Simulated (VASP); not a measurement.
Wanted: the native input for a VASP 6.6.1 run.

* Task: single point
* Functional: MS2
* Potentials or basis: VASP PAW PBE potentials, release 64 (Br, K_sv)
* Cutoff: 340 eV
* k mesh: 6 × 6 × 6
* Occupations: gaussian, width 0.03 eV
* Spin: no spin polarisation
* Tolerance level: standard
* Purpose: forces
* Further INCAR settings: ADDGRID = False; ALGO = Normal; EDIFF = 1e-06; NBANDS = 18

The structure of KBr lies in POSCAR:

```
KBr
1.0
    0.0000000000      3.3000000000      3.3330000000
    3.3000000000      0.0000000000      3.3330000000
    3.3000000000      3.3000000000      0.0000000000
Br K
1 1
Direct
    0.5000000000      0.5000000000      0.5000000000
    0.0060606100      0.0060606100     -0.0060606100
```

This cell differs from its parent crystal: last atom moved by 0.04 Å along z, cell strained by +1.0% along z.

These files were run (other wordings do the same):

INCAR

```
ADDGRID = False
ALGO = Normal
EDIFF = 1E-6
EFERMI = MIDGAP
ENCUT = 340
GGA_COMPAT = False
ISIF = 2
ISMEAR = 0
LASPH = True
LCHARG = False
LMIXTAU = True
LREAL = False
LWAVE = False
METAGGA = MS2
NBANDS = 18
NELM = 120
PREC = Accurate
SIGMA = 0.03
```

KPOINTS

```
Automatic mesh
0
Gamma
  6 6 6
  0 0 0
```

Potentials or basis: VASP PAW PBE potentials, release 64 (Br, K_sv).

Run with:

```console
$ cat potpaw_PBE.64/Br/POTCAR potpaw_PBE.64/K_sv/POTCAR > POTCAR
$ mpirun -np 1 vasp_std > vasp.out
```

Results of the run:

- Pressure: 0.0 GPa
- Largest force: 0.045 eV/Å
- Band gap on the k mesh: 5.10 eV

Caveat: the cell differs from its parent crystal (last atom moved by 0.04 Å along z, cell strained by +1.0% along z); the PAW data sets were made with another functional, which shifts forces and pressure a little.

Wall time 94 s on 1 thread of Intel(R) Xeon(R) 6975P-C (Granite Rapids), on a shared host, peak memory 0.17 GiB.
